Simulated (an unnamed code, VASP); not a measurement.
# Two plane-wave programs on LiF

```
Li F
1.0
     2.51626    0.00000    0.00000
     0.00000    2.51626    0.00000
     0.00000    0.00000    2.51626
Li F
1 1
Direct
  0.00000 0.00000 0.00000
  0.50000 0.50000 0.50000
```

Alike in both runs: task single point; functional r2SCAN; k mesh 8 × 8 × 8; no spin polarisation.

|  | VASP | unnamed code |
| --- | --- | --- |
| version | VASP 6.6.1 | unnamed code |
| potentials or method | VASP PAW PBE potentials, release 64 (Li_sv, F_h) | plane waves |
| plane-wave cutoff (eV) | 1490 | 500 |
| occupations | gaussian, width 0.01 eV | fixed |
| valence electrons in the cell | 10 | 10 |

The unnamed code gave:

| Item | Value |
| --- | --- |
| gap on the k mesh at the Fermi level (eV) | 8.91 |
| pressure (GPa) | 0.0 |

Q: Estimate VASP's values.

A: gap on the k mesh at the Fermi level (eV): 9.11; pressure (GPa): -1.0.

VASP's potentials were made for PBE, not for r2SCAN.

How long it took:

- unnamed code: 4.3 s of wall time on 4 threads (processor not recorded), started by `dft run input.yaml --threads 4 --pin off --max-ram 3686MiB --backend cpu --events-out ev --progress --plain --runs-dir out`.

Each time is that of a single run on a host shared with other jobs, which can slow it. A time includes anything else that the run computed. The unnamed code was a development build.
